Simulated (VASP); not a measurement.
# As16Ru7 (a cell with a defect) in VASP: single point with PBE

Aim: the single point of As16Ru7 (a cell with a defect) with PBE.

Everything below comes from runs of VASP 6.6.1. Logs are shortened: lines on timing, memory, paths and dates and some standing lists are left out, and cuts for length are marked.

## (1) The cell of the first run

The cell holds a defect, 23 atoms: a = 10.855 Å, b = 6.183 Å, c = 5.937 Å, α = 90.00°, β = 90.00°, γ = 90.00°.

## (2) Single point, PBE

Input file INCAR:

```
PREC = Accurate
ENCUT = 400
EDIFF = 1E-6
ISMEAR = -1
SIGMA = 0.1
LREAL = F
LASPH = T
NELM = 120
ALGO = Normal
ISIF = 2
LWAVE = F
LCHARG = F
GGA = PE
NBANDS = 106
GGA_COMPAT = F
```

Input file KPOINTS:

```
Automatic mesh
0
Gamma
  2 2 3
```

Input file POSCAR:

```
As16Ru7
1.0
   10.8550040000      0.0000000000      0.0000000000
    0.0000000000      6.1829470000      0.0000000000
    0.0000000000      0.0000000000      5.9365640000
Ru As
7 16
Direct
    0.0018490090      0.0024004734      0.0025445696
    0.0018470744      0.0024451123      0.4960606843
    0.2498563796      0.5004435587      0.7492630417
    0.4978641187     -0.0015387484      0.0025004363
    0.7498439429      0.5004390301      0.2492726432
    0.4978527875     -0.0015167524      0.4960140243
    0.7498385077      0.5004589236      0.7492578198
    0.0937795140      0.3725902874      0.0263452057
    0.4058992516      0.6283377490      0.0263601976
    0.3342345153      0.1334805231      0.2492403013
    0.1655318598      0.8676045582      0.2492856137
    0.0937691041      0.3726629065      0.4720843572
    0.4059135308      0.6283295005      0.4721468513
    0.3339470902      0.1368363662      0.7492465339
    0.1657608786      0.8640708064      0.7492675898
    0.5833259942      0.3675438266      0.0009711005
    0.9163629051      0.6333282495      0.0009744694
    0.8355744503      0.1357364053      0.2492987526
    0.6641147253      0.8651047793      0.2492686005
    0.5833234147      0.3675328286      0.4975162400
    0.9163662215      0.6333880915      0.4975399911
    0.8365303228      0.1370112019      0.7492970681
    0.6631974525      0.8639315524      0.7492488921
```

Potentials or basis: VASP PAW PBE potentials, release 64 (Ru_pv, As).

On the command line:

```
cat potpaw_PBE.64/Ru_pv/POTCAR potpaw_PBE.64/As/POTCAR > POTCAR
mpirun -np 1 vasp_std > vasp.out
```

OUTCAR:

```text
PREC = Accurate
   ENCUT = 400
   EDIFF = 1E-6
   ISMEAR = -1
   LREAL = F
   LASPH = T
   NELM = 120
   ISIF = 2
   GGA = PE

 ion  position               nearest neighbor table
   1  0.002  0.002  0.003-  11 2.45  17 2.46  18 2.47  15 2.48  22 2.48   8 2.50   2 2.93   2 3.01

   2  0.002  0.002  0.496-  11 2.45  21 2.46  18 2.47  15 2.48  22 2.48  12 2.50   1 2.93   1 3.01

   3  0.250  0.500  0.749-  14 2.43  15 2.43   9 2.49   8 2.49  13 2.49  12 2.49
   4  0.498  0.998  0.003-  10 2.45  16 2.46  19 2.47  14 2.48  23 2.48   9 2.50   6 2.93   6 3.01

   5  0.750  0.500  0.249-  19 2.44  18 2.44  20 2.47  17 2.47  16 2.47  21 2.47   7 2.97   7 2.97

   6  0.498  0.998  0.496-  10 2.45  20 2.46  19 2.47  14 2.48  23 2.48  13 2.50   4 2.93   4 3.01

   7  0.750  0.500  0.749-  23 2.44  22 2.44  16 2.49  17 2.49  20 2.49  21 2.49   5 2.97   5 2.97

   8  0.094  0.373  0.026-   3 2.49   1 2.50  17 2.52  12 2.65
   9  0.406  0.628  0.026-   3 2.49   4 2.50  16 2.52  13 2.65
  10  0.334  0.133  0.249-   6 2.45   4 2.45  11 2.46
  11  0.166  0.868  0.249-   1 2.45   2 2.45  10 2.46
  12  0.094  0.373  0.472-   3 2.49   2 2.50  21 2.52   8 2.65
  13  0.406  0.628  0.472-   3 2.49   6 2.50  20 2.52   9 2.65
  14  0.334  0.137  0.749-   3 2.43   6 2.48   4 2.48  15 2.49
  15  0.166  0.864  0.749-   3 2.43   2 2.48   1 2.48  14 2.49
  16  0.583  0.368  0.001-   4 2.46   5 2.47   7 2.49   9 2.52
  17  0.916  0.633  0.001-   1 2.46   5 2.47   7 2.49   8 2.52
  18  0.836  0.136  0.249-   5 2.44   2 2.47   1 2.47  19 2.50
  19  0.664  0.865  0.249-   5 2.44   4 2.47   6 2.47  18 2.50
  20  0.583  0.368  0.498-   6 2.46   5 2.47   7 2.49  13 2.52
  21  0.916  0.633  0.498-   2 2.46   5 2.47   7 2.49  12 2.52
  22  0.837  0.137  0.749-   7 2.44   2 2.48   1 2.48  23 2.53
  23  0.663  0.864  0.749-   7 2.44   4 2.48   6 2.48  22 2.53

  LATTYP: Found a simple orthorhombic cell.
 ALAT       =     5.9365640000
 B/A-ratio  =     1.0415026268
 C/A-ratio  =     1.8284994485

  Lattice vectors:

 A1 = (   0.0000000000,   0.0000000000,  -5.9365640000)
 A2 = (   0.0000000000,   6.1829470000,   0.0000000000)
 A3 = (  10.8550040000,   0.0000000000,   0.0000000000)

Analysis of symmetry for initial positions (statically):
=====================================================================
 Subroutine PRICEL returns:
 Original cell was already a primitive cell.

 Routine SETGRP: Setting up the symmetry group for a
 simple orthorhombic supercell.

 Subroutine GETGRP returns: Found  1 space group operations
 (whereof  1 operations were pure point group operations)
 out of a pool of  8 trial point group operations.

The static configuration has the point symmetry C_1 .

[... 145 lines left out ...]
   POTIM  = 0.5000    time-step for ionic-motion
   TEBEG  =    0.0;   TEEND  =   0.0 temperature during run
   PSTRESS=    0.0 pullay stress
   NELECT =     178.0000    total number of electrons
   NUPDOWN=      -1.0000    fix difference up-down
   EMIN   =  10.00;   EMAX   =-10.00  energy-range for DOS
   EFERMI =   0.00;   METHOD = LEGACY
   ISMEAR =    -1;   SIGMA  =   0.10  broadening in eV -4-tet -1-fermi 0-gaus
   EFERMI_NEDOS =   21; number of points for ismear=-14 and -15
   IALGO  =     38    algorithm
   IMIX   =      4    mixing-type and parameters
     AMIX     =   0.40;   BMIX     =  1.00
     AMIX_MAG =   1.60;   BMIX_MAG =  1.00
  volume/ion in A,a.u.               =      17.32       116.90
  Fermi-wavevector in a.u.,A,eV,Ry     =   1.251492  2.364976 21.309870  1.566231
  Thomas-Fermi vector in A             =   2.385437
   LORBIT       =      0    0 simple, 1 ext, 2 COOP (PROOUT), +10 PAW based schemes
   GGA     = PE    functional components
   LHFCALC =     F    Hartree Fock is set to
   AEXX    =    0.0000 exact exchange contribution
   IVDW    =     0    specifies the selected vdW correction
   LEPSILON=     F    determine dielectric tensor
   LRPA    =     F    only Hartree local field effects (RPA)
 non-spin polarized calculation
  energy-cutoff  :      400.00
  volume of cell :      398.44
 maximum number of plane-waves:      7284
 NGX is ok and might be reduce to    72
   NGX = 35   NGY = 21   NGZ = 19

 number of electron     178.0000004 magnetization

 Free energy of the ion-electron system (eV)
  ---------------------------------------------------
  ext. energy  EPLUGINS =         0.00000000
  ---------------------------------------------------
  free energy    TOTEN  =      -145.53392170 eV

  energy without entropy =     -145.32029829  energy(sigma->0) =     -145.42711000

 E-fermi :   7.3760     XC(G=0): -11.4279

 val. band max:        7.3494074591   @ k =   0.0000   0.5000   0.3333
 cond. band min:       7.4100048294   @ k =   0.0000   0.5000   0.0000
 fundamental gap:      0.0605973703
 Fermi energy:         7.3760092217

 k-point     1 :       0.0000    0.0000    0.0000
  band No.  band energies     occupation
      1     -35.2423      2.00000
      2     -35.2382      2.00000
      3     -35.2381      2.00000
      4     -35.1522      2.00000
      5     -35.1520      2.00000
      6     -35.1402      2.00000
[... 821 lines left out ...]
    100       9.4670      0.00000
    101       9.6646      0.00000
 [bands above 101 left out]

------------------------ aborting loop because EDIFF is reached ----------------------------------------

  FORCE on cell =-STRESS in cart. coord.  units (eV):
  Direction    XX          YY          ZZ          XY          YZ          ZX
  --------------------------------------------------------------------------------------
  -------------------------------------------------------------------------------------
  Total        8.5416038      7.5512058      5.6049340     -2.1580432      0.0003459     -0.0010812
  in kB       34.3470420     30.3645064     22.5382619     -8.6778084      0.0013909     -0.0043476
  external PRESSURE =      29.0832701 kB  Pullay stress =       0.0000000 kB

 VOLUME and BASIS-vectors are now :
 -----------------------------------------------------------------------------
  energy-cutoff  :      400.00
  volume of cell :      398.44
      direct lattice vectors                 reciprocal lattice vectors
    10.855004000  0.000000000  0.000000000     0.092123411  0.000000000  0.000000000
     0.000000000  6.182947000  0.000000000     0.000000000  0.161735173  0.000000000
     0.000000000  0.000000000  5.936564000     0.000000000  0.000000000  0.168447607

 POSITION                                       TOTAL-FORCE (eV/Angst)
 -----------------------------------------------------------------------------------
      0.02007      0.01484      0.01511         0.001272      0.000877     -0.002877
      0.02005      0.01512      2.94490         0.001049      0.000247     -0.000447
      2.71219      3.09422      4.44805        -0.001373      0.000829     -0.001333
      5.40432      6.17343      0.01484        -0.001296      0.001382     -0.002101
      8.13956      3.09419      1.47982         0.000720     -0.000432     -0.000911
      5.40419      6.17357      2.94462        -0.000549     -0.000583      0.001808
[... 15 lines left out ...]
      9.08054      0.84713      4.44825         0.007348      0.018126     -0.000205
      7.19901      5.34164      4.44796        -0.008928     -0.018513      0.000511
 -----------------------------------------------------------------------------------
    total drift:                               -0.000047     -0.000808     -0.000749

  FREE ENERGIE OF THE ION-ELECTRON SYSTEM (eV)
  ---------------------------------------------------
  free  energy   TOTEN  =      -145.5339217021 eV

  energy  without entropy=     -145.3202982924  energy(sigma->0) =     -145.42711000
```

Run time: 12 min. Hardware: 1 thread of Oxide Virtual Turin-like, shared host; peak memory 0.39 GiB.

Results:

- Free energy: -145.5339 eV
- Pressure: 2.9 GPa
- Largest force: 0.032 eV/Å
- Band gap on the k mesh: zero (filled and empty bands touch)

Forces in eV/Å, atoms in the order of the input:
```
Ru   0.001  0.001 -0.003
Ru   0.001  0.000  0.000
Ru  -0.001  0.001 -0.001
Ru  -0.001  0.001 -0.002
Ru   0.001  0.000 -0.001
Ru  -0.001 -0.001  0.002
Ru   0.001  0.000  0.000
As   0.018 -0.013 -0.006
As  -0.017  0.011 -0.006
As   0.011  0.030  0.000
As  -0.012 -0.030  0.000
As   0.020 -0.014  0.008
As  -0.019  0.011  0.006
As   0.010  0.024  0.001
As  -0.010 -0.025  0.001
As   0.008 -0.016 -0.002
As  -0.008  0.017 -0.001
As   0.007  0.021 -0.001
As  -0.007 -0.020  0.000
As   0.008 -0.015  0.003
As  -0.009  0.016  0.002
As   0.007  0.018  0.000
As  -0.009 -0.019  0.001
```

Caveat: the k points lie up to 0.51 Å⁻¹ apart.

The gap in the log of VASP goes by the Fermi energy; the results here count the filled bands.